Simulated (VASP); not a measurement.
# P (Cmce) in VASP: settings compared

P is run at these levels: PBEsol, HF, PBE, PBEsol+D3(BJ), revPBE; tasks: single point.

Program: VASP 6.6.1. These are calculated values, not measurements. Logs are shortened: lines on timing, memory, paths and dates and some standing lists are left out, and cuts for length are marked.

### Step 1. The cell of the first run

It takes space group Cmce (No. 64, orthorhombic). Conventional cell: a = 3.273 Å, b = 10.857 Å, c = 4.513 Å, α = 90.00°, β = 90.00°, γ = 90.00°. Within 2.9 Å of P (site symmetry m) lie 3 P at 2.19 to 2.23 Å.

### Step 2. Single point, PBEsol, collinear spin (20.05 Å³/atom)

INCAR reads:

```
ALGO = Normal
EDIFF = 1E-6
ENCUT = 520
GGA = PS
ISIF = 2
ISMEAR = 0
ISPIN = 2
LASPH = True
LCHARG = False
LORBIT = 11
LREAL = False
LWAVE = False
MAGMOM = -0.07 -0.28 0.14 -0.03
NBANDS = 22
NELM = 150
PREC = Accurate
SIGMA = 0.1
```

KPOINTS reads:

```
k-points
0
Gamma
  8 8 6
```

POSCAR reads:

```
P
1.0
    1.6366841122     -5.4283585144      0.0000000000
    1.6366841122      5.4283585144      0.0000000000
    0.0000000000      0.0000000000      4.5131404726
P
4
Direct
    0.9041431300      0.0958568700      0.5888151700
    0.0958568700      0.9041431300      0.4111848300
    0.5958568700      0.4041431300      0.0888151700
    0.4041431300      0.5958568700      0.9111848300
```

Potentials or basis: VASP PAW PBE potentials, release 64 (P).

Launch:

```console
> cat potpaw_PBE.64/P/POTCAR > POTCAR
> mpirun -np 1 vasp_std > vasp.out
```

OUTCAR:

```text
EDIFF = 1E-6
   ENCUT = 520
   GGA = PS
   ISIF = 2
   ISMEAR = 0
   ISPIN = 2
   LASPH = True
   LORBIT = 11
   LREAL = False
   NELM = 150
   PREC = Accurate

 ion  position               nearest neighbor table
   1  0.904  0.096  0.589-   4 2.19   4 2.19   2 2.23
   2  0.096  0.904  0.411-   3 2.19   3 2.19   1 2.23
   3  0.596  0.404  0.089-   2 2.19   2 2.19   4 2.23
   4  0.404  0.596  0.911-   1 2.19   1 2.19   3 2.23

  LATTYP: Found a base centered orthorhombic cell.
 ALAT       =     3.2733682244
 B/A-ratio  =     3.3166806435
 C/A-ratio  =     1.3787451222

  Lattice vectors:

 A1 = (   1.6366841122,  -5.4283585144,   0.0000000000)
 A2 = (   1.6366841122,   5.4283585144,   0.0000000000)
 A3 = (   0.0000000000,   0.0000000000,   4.5131404726)

Analysis of symmetry for initial positions (statically):
=====================================================================
 Subroutine PRICEL returns:
 Original cell was already a primitive cell.

 Routine SETGRP: Setting up the symmetry group for a
 base centered orthorhombic supercell.

 Subroutine GETGRP returns: Found  8 space group operations
 (whereof  4 operations were pure point group operations)
 out of a pool of  8 trial point group operations.

The static configuration has the point symmetry C_2h.
 The point group associated with its full space group is D_2h.

Analysis of symmetry for dynamics (positions and initial velocities):
=====================================================================
 Subroutine PRICEL returns:
 Original cell was already a primitive cell.

 Routine SETGRP: Setting up the symmetry group for a
 base centered orthorhombic supercell.

 Subroutine GETGRP returns: Found  8 space group operations
 (whereof  4 operations were pure point group operations)
 out of a pool of  8 trial point group operations.

The dynamic configuration has the point symmetry C_2h.
 The point group associated with its full space group is D_2h.

Analysis of structural, dynamic, and magnetic symmetry:
=====================================================================
 Subroutine PRICEL returns:
 Original cell was already a primitive cell.

 Routine SETGRP: Setting up the symmetry group for a
 base centered orthorhombic supercell.

 Subroutine GETGRP returns: Found  2 space group operations
 (whereof  2 operations were pure point group operations)
 out of a pool of  8 trial point group operations.

The overall configuration has the point symmetry C_1h.

 Subroutine INISYM returns: Found  2 space group operations
 (whereof  2 operations are pure point group operations),
 and found     1 'primitive' translations

----------------------------------------------------------------------------------------

                                     Primitive cell

  volume of cell :      80.1941

  direct lattice vectors                    reciprocal lattice vectors
     1.636684112 -5.428358514  0.000000000     0.305495725 -0.092108876  0.000000000
     1.636684112  5.428358514  0.000000000     0.305495725  0.092108876  0.000000000
     0.000000000  0.000000000  4.513140473     0.000000000  0.000000000  0.221575199

  length of vectors
     5.669727599  5.669727599  4.513140473     0.319079431  0.319079431  0.221575199

  position of ions in fractional coordinates (direct lattice)
     0.904143130  0.095856870  0.588815170
     0.095856870  0.904143130  0.411184830
     0.595856870  0.404143130  0.088815170
     0.404143130  0.595856870  0.911184830

  ion indices of the primitive-cell ions
   primitive index   ion index
                 1           1
                 2           2
                 3           3
                 4           4

----------------------------------------------------------------------------------------

 KPOINTS: k-points

Automatic generation of k-mesh.
 Grid dimensions read from file:
 generate k-points for:    8    8    6

 Generating k-lattice:

  Cartesian coordinates                     Fractional coordinates (reciprocal lattice)
     0.038186966 -0.011513609  0.000000000     0.125000000  0.000000000  0.000000000
     0.038186966  0.011513609  0.000000000     0.000000000  0.125000000  0.000000000
     0.000000000  0.000000000  0.036929200     0.000000000  0.000000000  0.166666667

  Length of vectors
     0.039884929  0.039884929  0.036929200

  Shift w.r.t. Gamma in fractional coordinates (k-lattice)
     0.000000000  0.000000000  0.000000000

 Subroutine IBZKPT returns following result:
 ===========================================

 Found    114 irreducible k-points:

 Following reciprocal coordinates:
            Coordinates               Weight
  0.000000  0.000000  0.000000      1.000000
  0.125000  0.000000  0.000000      4.000000
  0.250000  0.000000  0.000000      4.000000
  0.375000  0.000000  0.000000      4.000000
  0.500000  0.000000  0.000000      2.000000
  0.125000  0.125000  0.000000      2.000000
[... 16 lines left out ...]
  0.125000  0.000000  0.166667      4.000000
 -0.125000  0.000000  0.166667      4.000000
 [... further k-points ...]
   k-points           NKPTS =    114   k-points in BZ     NKDIM =    114   number of bands    NBANDS=     22
   number of dos      NEDOS =    301   number of ions     NIONS =      4
   total plane-waves  NPLWV =  63504
   dimension x,y,z NGX =    42 NGY =   42 NGZ =   36
   dimension x,y,z NGXF=    84 NGYF=   84 NGZF=   72
   ions per type =               4
   NGX,Y,Z   is equivalent  to a cutoff of  12.32, 12.32, 13.26 a.u.
   NGXF,Y,Z  is equivalent  to a cutoff of  24.63, 24.63, 26.52 a.u.
 SYSTEM =  unknown system
   PREC   = accura    normal or accurate (medium, high low for compatibility)
   ISTART =      0    job   : 0-new  1-cont  2-samecut
   ICHARG =      2    charge: 1-file 2-atom 10-const
   ISPIN  =      2    spin polarized calculation?
   LNONCOLLINEAR =      F non collinear calculations
   LSORBIT =      F    spin-orbit coupling
   LASPH  =      T    aspherical Exc in radial PAW
   ENCUT  =  520.0 eV  38.22 Ry    6.18 a.u.  10.54 10.54  8.39*2*pi/ulx,y,z
   NELM   =    150;   NELMIN=  2; NELMDL= -5     # of ELM steps
   EDIFF  = 0.1E-05   stopping-criterion for ELM
   LREAL  =      F    real-space projection
   EDIFFG = 0.1E-04   stopping-criterion for IOM
   NSW    =      0    number of steps for IOM
   IBRION =     -1    ionic relax: 0-MD 1-quasi-New 2-CG
   NFREE  =      0    steps in history (QN), initial steepest desc. (CG)
   ISIF   =      2    stress and relaxation
   ISYM   =      2    0-nonsym 1-usesym 2-fastsym
   POTIM  = 0.5000    time-step for ionic-motion
   TEBEG  =    0.0;   TEEND  =   0.0 temperature during run
   PSTRESS=    0.0 pullay stress
   NELECT =      20.0000    total number of electrons
   NUPDOWN=      -1.0000    fix difference up-down
   EMIN   =  10.00;   EMAX   =-10.00  energy-range for DOS
   EFERMI =   0.00;   METHOD = LEGACY
   ISMEAR =     0;   SIGMA  =   0.10  broadening in eV -4-tet -1-fermi 0-gaus
   EFERMI_NEDOS =   21; number of points for ismear=-14 and -15
   IALGO  =     38    algorithm
   IMIX   =      4    mixing-type and parameters
     AMIX     =   0.40;   BMIX     =  1.00
     AMIX_MAG =   1.60;   BMIX_MAG =  1.00
  volume/ion in A,a.u.               =      20.05       135.29
  Fermi-wavevector in a.u.,A,eV,Ry     =   1.030475  1.947315 14.447734  1.061879
  Thomas-Fermi vector in A             =   2.164575
   LORBIT       =     11    0 simple, 1 ext, 2 COOP (PROOUT), +10 PAW based schemes
   GGA     = PS    functional components
   LHFCALC =     F    Hartree Fock is set to
   AEXX    =    0.0000 exact exchange contribution
   IVDW    =     0    specifies the selected vdW correction
   LEPSILON=     F    determine dielectric tensor
   LRPA    =     F    only Hartree local field effects (RPA)
 spin polarized calculation
 Gauss-broadening in eV      SIGMA  =   0.10
  energy-cutoff  :      520.00
  volume of cell :       80.19
 maximum number of plane-waves:      2188
   NGX = 21   NGY = 21   NGZ = 17

 number of electron      20.0000003 magnetization       0.0000833

 number of electron      20.0000003 magnetization      -0.0000445

 Free energy of the ion-electron system (eV)
  ---------------------------------------------------
  ext. energy  EPLUGINS =         0.00000000
  ---------------------------------------------------
  free energy    TOTEN  =       -22.97072726 eV

  energy without entropy =      -22.97041487  energy(sigma->0) =      -22.97057106

 E-fermi :   6.0704     XC(G=0):  -9.6735

 val. band max:        6.0640142147   @ k =   0.5000   0.5000   0.0000
 cond. band min:       6.0741506638   @ k =   0.5000   0.5000   0.0000
 fundamental gap:      0.0101364492
 Fermi energy:         6.0703695150

 spin component 1

 k-point     1 :       0.0000    0.0000    0.0000
  band No.  band energies     occupation
      1      -9.9672      1.00000
      2      -7.1374      1.00000
      3      -3.8088      1.00000
      4      -0.9073      1.00000
      5       0.9804      1.00000
      6       1.1702      1.00000
[... 574 lines left out ...]
      6       0.7767      1.00000
[... 14 lines left out ...]
     21      14.6527      0.00000
     22      15.4412      0.00000

 [... further k-points ...]

 spin component 2

 k-point     1 :       0.0000    0.0000    0.0000
  band No.  band energies     occupation
      1      -9.9672      1.00000
      2      -7.1374      1.00000
      3      -3.8088      1.00000
      4      -0.9073      1.00000
      5       0.9804      1.00000
      6       1.1702      1.00000
[... 574 lines left out ...]
      6       0.7767      1.00000
[... 14 lines left out ...]
     21      14.6527      0.00000
     22      15.4412      0.00000

 [... further k-points ...]

------------------------ aborting loop because EDIFF is reached ----------------------------------------

  FORCE on cell =-STRESS in cart. coord.  units (eV):
  Direction    XX          YY          ZZ          XY          YZ          ZX
  --------------------------------------------------------------------------------------
  -------------------------------------------------------------------------------------
  Total        0.4229433      0.4045172      0.4498557      0.0000000     -0.0000065      0.0000000
  in kB        8.4498800      8.0817487      8.9875549      0.0000000     -0.0001302      0.0000000
  external PRESSURE =       8.5063945 kB  Pullay stress =       0.0000000 kB

 VOLUME and BASIS-vectors are now :
 -----------------------------------------------------------------------------
  energy-cutoff  :      520.00
  volume of cell :       80.19
      direct lattice vectors                 reciprocal lattice vectors
     1.636684112 -5.428358514  0.000000000     0.305495725 -0.092108876  0.000000000
     1.636684112  5.428358514  0.000000000     0.305495725  0.092108876  0.000000000
     0.000000000  0.000000000  4.513140473     0.000000000  0.000000000  0.221575199

 POSITION                                       TOTAL-FORCE (eV/Angst)
 -----------------------------------------------------------------------------------
      1.63668     -4.38767      2.65741         0.000000      0.239267     -0.375039
      1.63668      4.38767      1.85573         0.000000     -0.239267      0.375040
      1.63668     -1.04069      0.40084         0.000000     -0.239266     -0.375037
      1.63668      1.04069      4.11231         0.000000      0.239267      0.375036
 -----------------------------------------------------------------------------------
    total drift:                               -0.000000     -0.000002      0.000001

  FREE ENERGIE OF THE ION-ELECTRON SYSTEM (eV)
  ---------------------------------------------------
  free  energy   TOTEN  =       -22.9707272608 eV

  energy  without entropy=      -22.9704148655  energy(sigma->0) =      -22.97057106

 total charge

# of ion       s       p       d       tot
------------------------------------------
    1        1.073   1.393   0.000   2.466
    2        1.073   1.393   0.000   2.466
    3        1.073   1.393   0.000   2.466
    4        1.073   1.393   0.000   2.466
--------------------------------------------------
tot          4.291   5.572   0.000   9.863

 magnetization (x)

# of ion       s       p       d       tot
------------------------------------------
    1        0.000   0.000   0.000   0.000
    2        0.000  -0.000   0.000   0.000
    3        0.000   0.000   0.000   0.000
    4        0.000   0.000   0.000   0.000
--------------------------------------------------
tot          0.000   0.000   0.000   0.000
```

Wall time 3 min (1 thread of Intel Xeon 6975P-C (Granite Rapids), shared host); peak memory 0.45 GiB.

What came out:

```
Free energy                                           : -22.9707 eV
Pressure                                              : 0.9 GPa
Largest force                                         : 0.445 eV/Å
Band gap on the k mesh                                : 0.01 eV
Net moment                                            : 0.00 μB per cell
Valence electrons inside the program's atomic spheres : P 2.47
```

Forces on the atoms (eV/Å):
```
P    0.000  0.239 -0.375
P    0.000 -0.239  0.375
P    0.000 -0.239 -0.375
P    0.000  0.239  0.375
```

Levels at points of the mesh, in eV from the valence-band top:
Spin up:
| k point | band 8 | band 9 | band 10 | band 11 | band 12 | band 13 |
| --- | --- | --- | --- | --- | --- | --- |
| (0.00, 0.00, 0.00) | -2.91 | -2.62 | -1.28 | 0.47 | 0.91 | 1.86 |
| (0.50, 0.00, 0.00) | -3.48 | -2.74 | -2.74 | 0.56 | 0.56 | 1.35 |
| (0.50, 0.50, 0.00) | -2.45 | -1.66 | 0.00 | 0.01 | 0.68 | 2.11 |
| (0.00, 0.00, 0.50) | -3.34 | -1.70 | -1.70 | 1.42 | 1.42 | 2.88 |
| (0.50, 0.00, 0.50) | -5.44 | -1.87 | -1.87 | 1.55 | 1.55 | 3.41 |
| (0.50, 0.50, 0.50) | -2.85 | -2.02 | -2.02 | 1.35 | 1.35 | 2.53 |
Spin down:
```csv
k point,band 8,band 9,band 10,band 11,band 12,band 13
"(0.00, 0.00, 0.00)",-2.91,-2.62,-1.28,0.47,0.91,1.86
"(0.50, 0.00, 0.00)",-3.48,-2.74,-2.74,0.56,0.56,1.35
"(0.50, 0.50, 0.00)",-2.45,-1.66,0.00,0.01,0.68,2.11
"(0.00, 0.00, 0.50)",-3.34,-1.70,-1.70,1.42,1.42,2.88
"(0.50, 0.00, 0.50)",-5.44,-1.87,-1.87,1.55,1.55,3.41
"(0.50, 0.50, 0.50)",-2.85,-2.02,-2.02,1.35,1.35,2.53
```

Caveat: the PAW data sets were made with another functional, which shifts forces and pressure a little. A k mesh can miss the band edges.

### Step 3. Single point, HF

This run uses another cell than the first one, of 28.03 Å³/atom.

POSCAR reads:

```
P
1.0
    1.6800084670     -6.9967027221      0.0000000000
    1.6800084670      6.9967027221      0.0000000000
    0.0000000000      0.0000000000      4.7692449431
P
4
Direct
    0.9273757024      0.0726242976      0.5988622987
    0.0726242976      0.9273757024      0.4011377013
    0.5726242976      0.4273757024      0.0988622987
    0.4273757024      0.5726242976      0.9011377013
```

INCAR.step1 reads:

```
SYSTEM = P
ALGO = Normal ; EDIFF = 1E-5
ENCUT = 520 ; GGA = PE
ISIF = 2 ; ISMEAR = -1
LASPH = .True. ; LCHARG = .False.
LREAL = .False. ; LWAVE = .True.
NBANDS = 18 ; NELM = 60
PREC = Accurate ; SIGMA = 0.05
```

INCAR.step2 reads:

```
SYSTEM = P
AEXX = 1.0 ; AGGAC = 0.0
ALDAC = 0.0 ; ALGO = Normal
EDIFF = 1E-6 ; ENCUT = 520
GGA = PE ; ISIF = 2
ISMEAR = -1 ; ISTART = 1
LASPH = .True. ; LCHARG = .False.
LHFCALC = .True. ; LREAL = .False.
LWAVE = .False. ; NBANDS = 18
NELM = 60 ; PREC = Accurate
PRECFOCK = Normal ; SIGMA = 0.05
```

KPOINTS reads:

```
k-points
0
Gamma
  4 4 3
  0 0 0
```

Potentials or basis: VASP PAW PBE potentials, release 64 (P).

Launch:

```console
> cat potpaw_PBE.64/P/POTCAR > POTCAR
> cp INCAR.step1 INCAR
> mpirun -np 1 vasp_std > vasp.out
> cp INCAR.step2 INCAR
> mpirun -np 1 vasp_std > vasp.out
```

Wall time 59 min (1 thread of Intel Xeon Platinum 8259CL at 2.50GHz (Skylake/Cascade Lake), shared host); peak memory 0.33 GiB.

It converged, with:

```yaml
Free_energy: -43.5204 eV
Pressure: -1.1 GPa
Largest_force: 0.174 eV/Å
Band_gap_on_the_k_mesh: 7.20 eV
```

Forces on the atoms (eV/Å):
```
P    0.000 -0.136  0.108
P    0.000  0.136 -0.108
P    0.000  0.136  0.108
P    0.000 -0.136 -0.108
```

Stress tensor (GPa, compression positive):
```
-1.28  0.00  0.00
 0.00 -0.99  0.00
 0.00  0.00 -1.16
```

Levels at points of the mesh, in eV from the valence-band top:
| k point | band 7 | band 8 | band 9 | band 10 | band 11 | band 12 | band 13 | band 14 |
| --- | --- | --- | --- | --- | --- | --- | --- | --- |
| (0.00, 0.00, 0.00) | -4.97 | -2.93 | -2.11 | -0.19 | 7.85 | 8.01 | 9.48 | 10.29 |
| (0.50, 0.00, 0.00) | -3.93 | -3.93 | -2.48 | -2.48 | 7.72 | 7.72 | 8.85 | 8.85 |
| (0.50, 0.50, 0.00) | -4.97 | -2.92 | -1.74 | 0.00 | 7.20 | 7.99 | 9.50 | 10.28 |

Caveat: the k points lie up to 0.48 Å⁻¹ apart; the PAW data sets were made with another functional, which shifts forces and pressure a little. A k mesh can miss the band edges.

### Step 4. Single point, PBE

This run uses another cell than the first one, of 20.46 Å³/atom.

INCAR reads:

```
SYSTEM = P
ALGO     = Normal         ! electronic algorithm
EDIFF    = 1E-7           ! SCF threshold, eV
ENCUT    = 520            ! plane-wave cutoff, eV
GGA      = PE             ! functional
ISIF     = 2              ! what is computed and relaxed
ISMEAR   = -1             ! smearing method
LASPH    = .True.         ! aspherical terms in the spheres
LCHARG   = .False.        ! write CHGCAR
LREAL    = .False.        ! projectors in reciprocal space
LWAVE    = .False.        ! write WAVECAR
NBANDS   = 18             ! bands
NELM     = 80             ! most SCF steps
PREC     = Accurate       ! precision mode
SIGMA    = 0.05           ! smearing width, eV
```

KPOINTS reads:

```
k-points
0
Gamma
  3 3 2
  0 0 0
```

POSCAR reads:

```
P
1.0
    1.6477431241     -5.4650377251      0.0000000000
    1.6477431241      5.4650377251      0.0000000000
    0.0000000000      0.0000000000      4.5436355900
P
4
Direct
    0.9041431300      0.0958568700      0.5888151700
    0.0958568700      0.9041431300      0.4111848300
    0.5958568700      0.4041431300      0.0888151700
    0.4041431300      0.5958568700      0.9111848300
```

Launch:

```console
> cat potpaw_PBE.64/P/POTCAR > POTCAR
> mpirun -np 1 vasp_std > vasp.out
```

Wall time 13 s (1 thread of Intel Xeon Platinum 8375C at 2.90GHz (Ice Lake), shared host); peak memory 0.22 GiB.

It converged, with:

```yaml
Free_energy: -21.2356 eV
Pressure: 2.1 GPa
Largest_force: 0.347 eV/Å
Band_gap_on_the_k_mesh: 0.67 eV (least direct gap 0.87 eV)
```

Forces in eV/Å, atoms in the order of the input:
```
P    0.000 -0.171 -0.302
P    0.000  0.171  0.302
P    0.000  0.171 -0.302
P    0.000 -0.171  0.302
```

Stress tensor (GPa, compression positive):
```
 7.26  0.00  0.00
 0.00 -1.09  0.00
 0.00  0.00  0.07
```

Levels at points of the mesh, in eV from the valence-band top:
```
           k point  band 7  band 8  band 9  band 10  band 11  band 12  band 13  band 14
(0.00, 0.00, 0.00)   -3.74   -2.48   -2.25    -0.91     0.88     1.33     2.21     3.15
(0.00, 0.00, 0.50)   -2.95   -2.95   -1.35    -1.35     1.74     1.74     3.22     3.22
```

Caveat: the k points lie up to 0.69 Å⁻¹ apart. A k mesh can miss the band edges.

(Continued in part 2 of 2.)
